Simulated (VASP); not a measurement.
# Ti (P6_3/mmc) in VASP: a series of runs

Ti is run at these levels: PBE+U; tasks: single point.

All numbers are computed with VASP 6.6.1; they aren't measurements. Logs are shortened: lines on timing, memory, paths and dates and some standing lists are left out, and cuts for length are marked.

**1. The cell of the first run**

It takes space group P6_3/mmc (No. 194, hexagonal). Conventional cell: a = 5.016 Å, b = 5.016 Å, c = 7.958 Å, α = 90.00°, β = 90.00°, γ = 120.00°.

**2. Single point, PBE+U**

INCAR

```
  PREC = Accurate
  ENCUT = 500
  EDIFF = 1E-6
  ISMEAR = -1
  SIGMA = 0.05
  LREAL = F
  LASPH = T
  NELM = 200
  ALGO = Normal
  ISIF = 2
  LWAVE = F
  LCHARG = F
  LMAXMIX = 4
  LDAU = T
  LDAUTYPE = 2
  LDAUL = 2
  LDAUU = 2
  LDAUJ = 0
  LDAUPRINT = 1
  GGA = PE
  NBANDS = 19
  GGA_COMPAT = F
```

KPOINTS

```
Automatic mesh
0
Gamma
  6 6 4
```

POSCAR

```
Ti
1.0
    5.0160030000      0.0000000000      0.0000000000
   -2.5080015000      4.3439860235      0.0000000000
    0.0000000000      0.0000000000      7.9575912000
Ti
2
Direct
    0.3333333333      0.6666666667      0.2500000000
    0.6666666667      0.3333333333      0.7500000000
```

Potentials or basis: VASP PAW PBE potentials, release 64 (Ti_sv).

Run with:

```bash
cat potpaw_PBE.64/Ti_sv/POTCAR > POTCAR
mpirun -np 1 vasp_std > vasp.out
```

OUTCAR:

```text
PREC = Accurate
   ENCUT = 500
   EDIFF = 1E-6
   ISMEAR = -1
   LREAL = F
   LASPH = T
   NELM = 200
   ISIF = 2
   GGA = PE

 ion  position               nearest neighbor table
   1  0.333  0.667  0.250-
   2  0.667  0.333  0.750-

  LATTYP: Found a hexagonal cell.
 ALAT       =     5.0160030000
 C/A-ratio  =     1.5864406780

  Lattice vectors:

 A1 = (   5.0160030000,   0.0000000000,   0.0000000000)
 A2 = (  -2.5080015000,   4.3439860235,   0.0000000000)
 A3 = (   0.0000000000,   0.0000000000,   7.9575912000)

Analysis of symmetry for initial positions (statically):
=====================================================================
 Subroutine PRICEL returns:
 Original cell was already a primitive cell.

 Routine SETGRP: Setting up the symmetry group for a
 hexagonal supercell.

 Subroutine GETGRP returns: Found 24 space group operations
 (whereof 12 operations were pure point group operations)
 out of a pool of 24 trial point group operations.

The static configuration has the point symmetry D_3d.
 The point group associated with its full space group is D_6h.

Analysis of symmetry for dynamics (positions and initial velocities):
=====================================================================
 Subroutine PRICEL returns:
 Original cell was already a primitive cell.

 Routine SETGRP: Setting up the symmetry group for a
 hexagonal supercell.

 Subroutine GETGRP returns: Found 24 space group operations
 (whereof 12 operations were pure point group operations)
 out of a pool of 24 trial point group operations.

The dynamic configuration has the point symmetry D_3d.
 The point group associated with its full space group is D_6h.

 Subroutine INISYM returns: Found 24 space group operations
 (whereof 12 operations are pure point group operations),
 and found     1 'primitive' translations

[... 164 lines left out ...]

atom =   2  type =  1  l = 2

 onsite density matrix

spin component  1

  0.1752  0.0000  0.0000 -0.0000  0.0000
  0.0000  0.1831  0.0000 -0.0000  0.0000
  0.0000  0.0000  0.1671 -0.0000  0.0000
 -0.0000 -0.0000 -0.0000  0.1831  0.0000
  0.0000  0.0000  0.0000  0.0000  0.1752

spin component  2

  0.1752  0.0000  0.0000 -0.0000  0.0000
  0.0000  0.1831  0.0000 -0.0000  0.0000
  0.0000  0.0000  0.1671 -0.0000  0.0000
 -0.0000 -0.0000 -0.0000  0.1831  0.0000
  0.0000  0.0000  0.0000  0.0000  0.1752

 occupancies and eigenvectors

  o =  0.1671  v =  0.0000 -0.0000 -1.0000  0.0000  0.0000  0.0000  0.0000  0.0000  0.0000  0.0000      0.0000  0.0000  0.0000  0.0000  0.0000  0.0000  0.0000  0.0000  0.0000  0.0000
  o =  0.1671  v =  0.0000  0.0000  0.0000  0.0000  0.0000  0.0000 -0.0000 -1.0000  0.0000  0.0000      0.0000  0.0000  0.0000  0.0000  0.0000  0.0000  0.0000  0.0000  0.0000  0.0000
  o =  0.1752  v =  0.0000  0.0000  0.0000  0.0000  0.0000  1.0000  0.0000  0.0000  0.0000  0.0000      0.0000  0.0000  0.0000  0.0000  0.0000  0.0000  0.0000  0.0000  0.0000  0.0000
  o =  0.1752  v =  1.0000  0.0000  0.0000  0.0000  0.0000  0.0000  0.0000  0.0000  0.0000  0.0000      0.0000  0.0000  0.0000  0.0000  0.0000  0.0000  0.0000  0.0000  0.0000  0.0000
  o =  0.1752  v =  0.0000 -0.0000  0.0000  0.0000  1.0000  0.0000  0.0000  0.0000  0.0000  0.0000      0.0000  0.0000  0.0000  0.0000  0.0000  0.0000  0.0000  0.0000  0.0000  0.0000
  o =  0.1752  v =  0.0000  0.0000  0.0000  0.0000  0.0000  0.0000 -0.0000  0.0000  0.0000  1.0000      0.0000  0.0000  0.0000  0.0000  0.0000  0.0000  0.0000  0.0000  0.0000  0.0000
  o =  0.1831  v =  0.0000  0.0000  0.0000  1.0000 -0.0000  0.0000  0.0000  0.0000  0.0000  0.0000      0.0000  0.0000  0.0000  0.0000  0.0000  0.0000  0.0000  0.0000  0.0000  0.0000
  o =  0.1831  v =  0.0000  0.0000  0.0000  0.0000  0.0000  0.0000  0.0000  0.0000  1.0000 -0.0000      0.0000  0.0000  0.0000  0.0000  0.0000  0.0000  0.0000  0.0000  0.0000  0.0000
  o =  0.1831  v =  0.0000  0.0000  0.0000  0.0000  0.0000  0.0000 -1.0000  0.0000  0.0000 -0.0000      0.0000  0.0000  0.0000  0.0000  0.0000  0.0000  0.0000  0.0000  0.0000  0.0000
  o =  0.1831  v =  0.0000 -1.0000  0.0000  0.0000 -0.0000  0.0000  0.0000  0.0000  0.0000  0.0000      0.0000  0.0000  0.0000  0.0000  0.0000  0.0000  0.0000  0.0000  0.0000  0.0000

 number of electron      23.9999994 magnetization

 Free energy of the ion-electron system (eV)
  ---------------------------------------------------
  ext. energy  EPLUGINS =         0.00000000
  ---------------------------------------------------
  free energy    TOTEN  =        -2.04595760 eV

  energy without entropy =       -1.79372207  energy(sigma->0) =       -1.91983984

 E-fermi :  -0.6727     XC(G=0):  -5.7607

 val. band max:       -0.6931115214   @ k =   0.3333   0.0000   0.2500
 cond. band min:      -0.6721592429   @ k =   0.3333   0.3333   0.5000
 fundamental gap:      0.0209522786
 Fermi energy:        -0.6726594370

 k-point     1 :       0.0000    0.0000    0.0000
  band No.  band energies     occupation
      1     -59.4396      2.00000
      2     -59.4396      2.00000
      3     -35.6752      2.00000
      4     -35.6751      2.00000
      5     -35.6750      2.00000
      6     -35.6750      2.00000
[... 439 lines left out ...]
      6     -35.6754      2.00000
[... 11 lines left out ...]
     18      -0.3650      0.00425
     19      -0.0847      0.00002

------------------------ aborting loop because EDIFF is reached ----------------------------------------

  FORCE on cell =-STRESS in cart. coord.  units (eV):
  Direction    XX          YY          ZZ          XY          YZ          ZX
  --------------------------------------------------------------------------------------
  -------------------------------------------------------------------------------------
  Total       -5.1700674     -5.1700674     -5.5713460      0.0000000     -0.0000000      0.0000000
  in kB      -47.7726086    -47.7726086    -51.4805147      0.0000000     -0.0000000      0.0000000
  external PRESSURE =     -49.0085773 kB  Pullay stress =       0.0000000 kB

 VOLUME and BASIS-vectors are now :
 -----------------------------------------------------------------------------
  energy-cutoff  :      500.00
  volume of cell :      173.39
      direct lattice vectors                 reciprocal lattice vectors
     5.016003000  0.000000000  0.000000000     0.199361922  0.115101659  0.000000000
    -2.508001500  4.343986024  0.000000000     0.000000000  0.230203319  0.000000000
     0.000000000  0.000000000  7.957591200     0.000000000  0.000000000  0.125666169

 POSITION                                       TOTAL-FORCE (eV/Angst)
 -----------------------------------------------------------------------------------
     -0.00000      2.89599      1.98940        -0.000000     -0.000000      0.000000
      2.50800      1.44800      5.96819         0.000000      0.000000      0.000000
 -----------------------------------------------------------------------------------
    total drift:                               -0.000000      0.000000     -0.000000

  FREE ENERGIE OF THE ION-ELECTRON SYSTEM (eV)
  ---------------------------------------------------
  free  energy   TOTEN  =        -2.0459576034 eV

  energy  without entropy=       -1.7937220693  energy(sigma->0) =       -1.91983984
```

OSZICAR:

```text
N       E                     dE             d eps       ncg     rms          rms(c)
DAV:   1     0.186907858277E+03    0.18691E+03   -0.12301E+04  1006   0.107E+03
DAV:   2     0.222272307936E+02   -0.16468E+03   -0.16287E+03   821   0.315E+02
DAV:   3    -0.242657783427E+01   -0.24654E+02   -0.24152E+02  1525   0.910E+01
DAV:   4    -0.595981986683E+01   -0.35332E+01   -0.34712E+01  1151   0.304E+01
[... 14 lines left out ...]
DAV:  19    -0.204595449906E+01   -0.26681E-05   -0.43162E-05   928   0.229E-02    0.866E-03
DAV:  20    -0.204595442088E+01    0.78178E-07   -0.22674E-05  1056   0.139E-02    0.203E-03
DAV:  21    -0.204595579426E+01   -0.13734E-05   -0.13860E-05   818   0.683E-03    0.107E-03
DAV:  22    -0.204595666068E+01   -0.86642E-06   -0.10014E-05   738   0.449E-03    0.149E-03
DAV:  23    -0.204595760338E+01   -0.94270E-06   -0.92783E-06   679   0.291E-03
   1 F= -.20459576E+01 E0= -.19198398E+01  d E =-.252236E+00
```

stdout:

```text
POSCAR found type information on POSCAR Ti
 POSCAR found :  1 types and       2 ions
 scaLAPACK will be used
 LDA part: xc-table for (Slater+PW92), standard interpolation
 POSCAR, INCAR and KPOINTS ok, starting setup
 FFT: planning ... GRIDC
 FFT: planning ... GRID_SOFT
 FFT: planning ... GRID
 WAVECAR not read
 entering main loop
```

Wall time 2.1 min (1 thread of Intel Xeon 8481C, shared host); peak memory 0.3 GiB.

What came out:

```yaml
Free_energy: -2.0460 eV
Pressure: -4.9 GPa
Band_gap_on_the_k_mesh: zero (bands 12 and 13 overlap by 0.08 eV)
```

Eigenvalues of the final occupation matrices:
```tsv
site	spin	trace	eigenvalues
site 1 d	1	0.88	0.17 0.18 0.18 0.18 0.18
site 1 d	2	0.88	0.17 0.18 0.18 0.18 0.18
site 2 d	1	0.88	0.17 0.18 0.18 0.18 0.18
site 2 d	2	0.88	0.17 0.18 0.18 0.18 0.18
```

Caveat: the cell stands under tension; U without spin polarisation on a metal has little footing; the U is typed as a test and isn't derived for this compound.

**3. Single point, PBE+U**

INCAR

```
SYSTEM = Ti
PREC     = Accurate       ! precision mode
ENCUT    = 500            ! plane-wave cutoff, eV
EDIFF    = 1E-6           ! SCF threshold, eV
ISMEAR   = -1             ! smearing method
SIGMA    = 0.05           ! smearing width, eV
LREAL    = .FALSE.        ! projectors in reciprocal space
LASPH    = .TRUE.         ! aspherical terms in the spheres
NELM     = 200            ! most SCF steps
ALGO     = Normal         ! electronic algorithm
ISIF     = 2              ! what is computed and relaxed
LWAVE    = .FALSE.        ! write WAVECAR
LCHARG   = .FALSE.        ! write CHGCAR
LMAXMIX  = 4              ! l up to which the mixer works
LDAU     = .TRUE.         ! DFT+U
LDAUTYPE = 2            
LDAUL    = 2              ! shell
LDAUU    = 2              ! U, eV
LDAUJ    = 0            
LDAUPRINT= 1            
GGA      = PE             ! functional
NBANDS   = 19             ! bands
GGA_COMPAT= .FALSE.
```

KPOINTS

```
Automatic mesh
0
G
  6 6 4
  0 0 0
```

POSCAR is that of step 2.

Potentials or basis: VASP PAW PBE potentials, release 64 (Ti_sv).

Run with:

```bash
cat potpaw_PBE.64/Ti_sv/POTCAR > POTCAR
mpirun -np 1 vasp_std > vasp.out
```

It took 90 s on 1 thread of Intel Xeon 8481C, shared host; peak memory 0.3 GiB.

The run converged. Its results:

```
Free energy            : -2.0460 eV
Pressure               : -4.9 GPa
Band gap on the k mesh : zero (bands 12 and 13 overlap by 0.08 eV)
```

Stress tensor (GPa, compression positive):
```
-4.78  0.00  0.00
 0.00 -4.78  0.00
 0.00  0.00 -5.15
```

Levels at points of the mesh, in eV from the Fermi level:
```tsv
k point	band 10	band 11	band 12	band 13	band 14	band 15
(0.00, 0.00, 0.00)	-0.82	0.08	0.08	0.11	0.12	0.12
(0.50, 0.00, 0.00)	-0.37	-0.15	-0.11	0.04	0.07	0.14
(0.00, 0.00, 0.50)	-1.89	0.05	0.05	0.07	0.07	0.07
(0.50, 0.00, 0.50)	-0.66	-0.06	-0.06	0.16	0.16	0.26
```

Eigenvalues of the final occupation matrices:
```
    site  spin  trace               eigenvalues
site 1 d     1   0.88  0.17 0.18 0.18 0.18 0.18
site 1 d     2   0.88  0.17 0.18 0.18 0.18 0.18
site 2 d     1   0.88  0.17 0.18 0.18 0.18 0.18
site 2 d     2   0.88  0.17 0.18 0.18 0.18 0.18
```

Caveat: the cell stands under tension; U without spin polarisation on a metal has little footing; the U is typed as a test and isn't derived for this compound.

The gap in the log of VASP goes by the Fermi energy; the results here count the filled bands.